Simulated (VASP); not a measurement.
# Be2CoO3 (P3m1) in VASP: single point with PBE

Aim: the single point of Be2CoO3 with PBE.

Program: VASP 6.6.1. These are calculated values, not measurements. Logs are shortened: lines on timing, memory, paths and dates and some standing lists are left out, and cuts for length are marked.

### 1 The cell of the first run

It takes space group P3m1 (No. 156, trigonal). Conventional cell: a = 4.609 Å, b = 4.609 Å, c = 4.081 Å, α = 90.00°, β = 90.00°, γ = 120.00°. Within 2.7 Å of Be (site symmetry 3m) lie 2 Co at 2.03 to 2.05 Å. Be (site symmetry 3m) has 3 O at 1.48 Å within 2.0 Å. Co (site symmetry 3m) has 5 Be at 2.03 to 2.70 Å and 6 O at 2.31 Å within 2.8 Å. O (site symmetry m) has 1 Be at 1.48 Å within 2.0 Å.

The cell was generated, and may not be a known phase.

### 2 Single point, PBE, collinear spin, ferromagnetic start

The input, INCAR:

```
PREC = Accurate
ENCUT = 600
EDIFF = 1E-6
ISMEAR = 0
SIGMA = 0.15
LREAL = F
LASPH = T
NELM = 200
ALGO = Normal
ISIF = 2
LWAVE = F
LCHARG = F
ISPIN = 2
MAGMOM = 0 0 3 0 0 0
LORBIT = 11
LMAXMIX = 4
GGA = PE
NBANDS = 28
GGA_COMPAT = F
```

The input, KPOINTS:

```
regular mesh
0
Gamma
  3 3 3
```

The input, POSCAR:

```
Be2CoO3
1.0
    4.6090759089     -0.0000000031      0.0000000000
   -2.3045379517      3.9915768267      0.0000000000
    0.0000000000      0.0000000000      4.0811378100
Be Co O
2 1 3
Direct
    0.3333333333      0.6666666667      0.7590231714
    0.6666666667      0.3333333333      0.3711229082
    0.3333333333      0.6666666667      0.2563988031
    0.8413875393      0.1586124607      0.2505722991
    0.8413875393      0.6827750785      0.2505722991
    0.3172249215      0.1586124607      0.2505722991
```

Potentials or basis: VASP PAW PBE potentials, release 64 (Be, Co, O).

Command:

```
> cat potpaw_PBE.64/Be/POTCAR potpaw_PBE.64/Co/POTCAR potpaw_PBE.64/O/POTCAR > POTCAR
> mpirun -np 1 vasp_std > vasp.out
```

OUTCAR:

```text
PREC = Accurate
   ENCUT = 600
   EDIFF = 1E-6
   ISMEAR = 0
   LREAL = F
   LASPH = T
   NELM = 200
   ISIF = 2
   ISPIN = 2
   LORBIT = 11
   GGA = PE

 ion  position               nearest neighbor table
   1  0.333  0.667  0.759-   3 2.03   3 2.05
   2  0.667  0.333  0.371-   4 1.48   6 1.48   5 1.48   3 2.70   3 2.70   3 2.70
   3  0.333  0.667  0.256-   1 2.03   1 2.05   5 2.31   6 2.31   4 2.31   4 2.31   5 2.31   6 2.31
                             2 2.70   2 2.70   2 2.70
   4  0.841  0.159  0.251-   2 1.48   3 2.31   3 2.31
   5  0.841  0.683  0.251-   2 1.48   3 2.31   3 2.31
   6  0.317  0.159  0.251-   2 1.48   3 2.31   3 2.31

  LATTYP: Found a hexagonal cell.
 ALAT       =     4.6090759089
 C/A-ratio  =     0.8854568444

  Lattice vectors:

 A1 = (   4.6090759089,  -0.0000000031,   0.0000000000)
 A2 = (  -2.3045379517,   3.9915768267,   0.0000000000)
 A3 = (   0.0000000000,   0.0000000000,   4.0811378100)

Analysis of symmetry for initial positions (statically):
=====================================================================
 Subroutine PRICEL returns:
 Original cell was already a primitive cell.

 Routine SETGRP: Setting up the symmetry group for a
 hexagonal supercell.

 Subroutine GETGRP returns: Found  6 space group operations
 (whereof  6 operations were pure point group operations)
 out of a pool of 24 trial point group operations.

The static configuration has the point symmetry C_3v.

Analysis of symmetry for dynamics (positions and initial velocities):
=====================================================================
 Subroutine PRICEL returns:
 Original cell was already a primitive cell.

 Routine SETGRP: Setting up the symmetry group for a
 hexagonal supercell.

 Subroutine GETGRP returns: Found  6 space group operations
 (whereof  6 operations were pure point group operations)
 out of a pool of 24 trial point group operations.

The dynamic configuration has the point symmetry C_3v.

Analysis of structural, dynamic, and magnetic symmetry:
=====================================================================
 Subroutine PRICEL returns:
 Original cell was already a primitive cell.

 Routine SETGRP: Setting up the symmetry group for a
 hexagonal supercell.

 Subroutine GETGRP returns: Found  6 space group operations
 (whereof  6 operations were pure point group operations)
 out of a pool of 24 trial point group operations.

The overall configuration has the point symmetry C_3v.

 Subroutine INISYM returns: Found  6 space group operations
 (whereof  6 operations are pure point group operations),
 and found     1 'primitive' translations

----------------------------------------------------------------------------------------

                                     Primitive cell

  volume of cell :      75.0827

  direct lattice vectors                    reciprocal lattice vectors
     4.609075909 -0.000000003  0.000000000     0.216963231  0.125263780  0.000000000
    -2.304537952  3.991576827  0.000000000     0.000000000  0.250527559  0.000000000
     0.000000000  0.000000000  4.081137810     0.000000000  0.000000000  0.245029707

  length of vectors
     4.609075909  4.609075909  4.081137810     0.250527559  0.250527559  0.245029707

  position of ions in fractional coordinates (direct lattice)
     0.333333333  0.666666667  0.759023171
     0.666666667  0.333333333  0.371122908
     0.333333333  0.666666667  0.256398803
     0.841387539  0.158612461  0.250572299
     0.841387539  0.682775079  0.250572299
     0.317224921  0.158612461  0.250572299

  ion indices of the primitive-cell ions
   primitive index   ion index
                 1           1
                 2           2
                 3           3
                 4           4
                 5           5
[... 25 lines left out ...]

 Found      7 irreducible k-points:

 Following reciprocal coordinates:
            Coordinates               Weight
  0.000000  0.000000  0.000000      1.000000
  0.333333  0.000000  0.000000      6.000000
  0.333333  0.333333  0.000000      2.000000
  0.000000  0.000000  0.333333      2.000000
  0.333333  0.000000  0.333333      6.000000
  0.000000  0.333333  0.333333      6.000000
  0.333333  0.333333  0.333333      4.000000
   k-points           NKPTS =      7   k-points in BZ     NKDIM =      7   number of bands    NBANDS=     28
   number of dos      NEDOS =    301   number of ions     NIONS =      6
   total plane-waves  NPLWV =  57600
   dimension x,y,z NGX =    40 NGY =   40 NGZ =   36
   dimension x,y,z NGXF=    80 NGYF=   80 NGZF=   72
   ions per type =               2   1   3
   NGX,Y,Z   is equivalent  to a cutoff of  14.43, 14.43, 14.66 a.u.
   NGXF,Y,Z  is equivalent  to a cutoff of  28.86, 28.86, 29.33 a.u.
 SYSTEM =  unknown system
   PREC   = accura    normal or accurate (medium, high low for compatibility)
   ISTART =      0    job   : 0-new  1-cont  2-samecut
   ICHARG =      2    charge: 1-file 2-atom 10-const
   ISPIN  =      2    spin polarized calculation?
   LNONCOLLINEAR =      F non collinear calculations
   LSORBIT =      F    spin-orbit coupling
   LASPH  =      T    aspherical Exc in radial PAW
   ENCUT  =  600.0 eV  44.10 Ry    6.64 a.u.   9.21  9.21  8.15*2*pi/ulx,y,z
   NELM   =    200;   NELMIN=  2; NELMDL= -5     # of ELM steps
   EDIFF  = 0.1E-05   stopping-criterion for ELM
   LREAL  =      F    real-space projection
   EDIFFG = 0.1E-04   stopping-criterion for IOM
   NSW    =      0    number of steps for IOM
   IBRION =     -1    ionic relax: 0-MD 1-quasi-New 2-CG
   NFREE  =      0    steps in history (QN), initial steepest desc. (CG)
   ISIF   =      2    stress and relaxation
   ISYM   =      2    0-nonsym 1-usesym 2-fastsym
   POTIM  = 0.5000    time-step for ionic-motion
   TEBEG  =    0.0;   TEEND  =   0.0 temperature during run
   PSTRESS=    0.0 pullay stress
   NELECT =      31.0000    total number of electrons
   NUPDOWN=      -1.0000    fix difference up-down
   EMIN   =  10.00;   EMAX   =-10.00  energy-range for DOS
   EFERMI =   0.00;   METHOD = LEGACY
   ISMEAR =     0;   SIGMA  =   0.15  broadening in eV -4-tet -1-fermi 0-gaus
   EFERMI_NEDOS =   21; number of points for ismear=-14 and -15
   IALGO  =     38    algorithm
   IMIX   =      4    mixing-type and parameters
     AMIX     =   0.40;   BMIX     =  1.00
     AMIX_MAG =   1.60;   BMIX_MAG =  1.00
  volume/ion in A,a.u.               =      12.51        84.45
  Fermi-wavevector in a.u.,A,eV,Ry     =   1.219033  2.303639 20.218827  1.486042
  Thomas-Fermi vector in A             =   2.354299
   LORBIT       =     11    0 simple, 1 ext, 2 COOP (PROOUT), +10 PAW based schemes
   GGA     = PE    functional components
   LHFCALC =     F    Hartree Fock is set to
   AEXX    =    0.0000 exact exchange contribution
   IVDW    =     0    specifies the selected vdW correction
   LEPSILON=     F    determine dielectric tensor
   LRPA    =     F    only Hartree local field effects (RPA)
 spin polarized calculation
 Gauss-broadening in eV      SIGMA  =   0.15
  energy-cutoff  :      600.00
  volume of cell :       75.08
 maximum number of plane-waves:      2517
 NGX is ok and might be reduce to    40

 number of electron      30.9999993 magnetization       1.9971210

 Free energy of the ion-electron system (eV)
  ---------------------------------------------------
  ext. energy  EPLUGINS =         0.00000000
  ---------------------------------------------------
  free energy    TOTEN  =       -28.09354189 eV

  energy without entropy =      -28.03463787  energy(sigma->0) =      -28.06408988

 E-fermi :   1.9872     XC(G=0):  -9.2402

 val. band max:        1.9830210086   @ k =   0.0000   0.0000   0.0000
 cond. band min:       1.9877796130   @ k =   0.0000   0.0000   0.3333
 fundamental gap:      0.0047586044
 Fermi energy:         1.9871580986

 spin component 1

 k-point     1 :       0.0000    0.0000    0.0000
  band No.  band energies     occupation
      1     -17.0915      1.00000
      2     -15.0419      1.00000
      3     -15.0419      1.00000
      4      -4.0495      1.00000
      5      -3.2095      1.00000
      6      -3.2095      1.00000
[... 199 lines left out ...]
     26      14.6178      0.00000
     27      16.0941      0.00000
 Fermi energy:         1.9871580986

 spin component 2

 k-point     1 :       0.0000    0.0000    0.0000
  band No.  band energies     occupation
      1     -16.6623      1.00000
      2     -14.5729      1.00000
      3     -14.5729      1.00000
      4      -3.4873      1.00000
      5      -2.9384      1.00000
      6      -2.9384      1.00000
[... 199 lines left out ...]
     26      14.7007      0.00000
     27      16.2354      0.00000
 [bands above 27 left out]

------------------------ aborting loop because EDIFF is reached ----------------------------------------

  FORCE on cell =-STRESS in cart. coord.  units (eV):
  Direction    XX          YY          ZZ          XY          YZ          ZX
  --------------------------------------------------------------------------------------
  -------------------------------------------------------------------------------------
  Total        0.8909751      0.8909751      0.2710376      0.0000000     -0.0000000     -0.0000000
  in kB       19.0123816     19.0123816      5.7836307      0.0000000     -0.0000000     -0.0000000
  external PRESSURE =      14.6027979 kB  Pullay stress =       0.0000000 kB

 VOLUME and BASIS-vectors are now :
 -----------------------------------------------------------------------------
  energy-cutoff  :      600.00
  volume of cell :       75.08
      direct lattice vectors                 reciprocal lattice vectors
     4.609075909 -0.000000003  0.000000000     0.216963231  0.125263780  0.000000000
    -2.304537952  3.991576827  0.000000000     0.000000000  0.250527559  0.000000000
     0.000000000  0.000000000  4.081137810     0.000000000  0.000000000  0.245029707

 POSITION                                       TOTAL-FORCE (eV/Angst)
 -----------------------------------------------------------------------------------
      0.00000      2.66105      3.09768        -0.000000      0.000000     -0.009942
      2.30454      1.33053      1.51460        -0.000000      0.000000      0.106452
      0.00000      2.66105      1.04640         0.000000      0.000000     -0.002881
      3.51249      0.63311      1.02262         0.073245     -0.042288     -0.031210
      2.30454      2.72535      1.02262         0.000000      0.084576     -0.031210
      1.09659      0.63311      1.02262        -0.073245     -0.042288     -0.031210
 -----------------------------------------------------------------------------------
    total drift:                               -0.000002      0.000001      0.000139

  FREE ENERGIE OF THE ION-ELECTRON SYSTEM (eV)
  ---------------------------------------------------
  free  energy   TOTEN  =       -28.0935418919 eV

  energy  without entropy=      -28.0346378690  energy(sigma->0) =      -28.06408988

 total charge

# of ion       s       p       d       tot
------------------------------------------
    1        0.447   0.345   0.000   0.792
    2        0.567   1.132   0.000   1.699
    3        0.375   0.286   7.314   7.975
    4        1.603   3.292   0.000   4.895
    5        1.603   3.292   0.000   4.895
    6        1.603   3.292   0.000   4.895
--------------------------------------------------
tot          6.199  11.639   7.314  25.152

 magnetization (x)

# of ion       s       p       d       tot
------------------------------------------
    1       -0.020  -0.034   0.000  -0.054
    2       -0.003   0.029   0.000   0.026
    3       -0.001   0.004   1.201   1.204
    4        0.008   0.248   0.000   0.256
    5        0.008   0.248   0.000   0.256
    6        0.008   0.248   0.000   0.256
--------------------------------------------------
tot          0.001   0.742   1.201   1.944
```

Wall time 87 s (1 thread of Intel Xeon 8481C, shared host); peak memory 0.28 GiB.

Results:

| Property | Result |
| --- | --- |
| Free energy | -28.0935 eV |
| Pressure | 1.5 GPa |
| Largest force | 0.106 eV/Å |
| Net moment | 2.00 μB per cell |
| Site moments | Be -0.05, +0.03; Co +1.20; O +0.26 μB |
| Valence electrons inside the program's atomic spheres | Be 0.79, 1.70; Co 7.97; O 4.89 |

Forces on the atoms (eV/Å):
```
Be   0.000  0.000 -0.010
Be   0.000  0.000  0.106
Co   0.000  0.000 -0.003
O    0.073 -0.042 -0.031
O    0.000  0.085 -0.031
O   -0.073 -0.042 -0.031
```

Caveat: the k points lie up to 0.52 Å⁻¹ apart; a cell with one magnetic atom can't hold antiferromagnetic order, which such compounds often take; semilocal functionals often make such compounds metallic where correlation or magnetic order opens a gap, which also shifts bond lengths. With open d or f shells a metallic result of PBE can be an artefact of self-interaction; +U or a hybrid may open a gap.
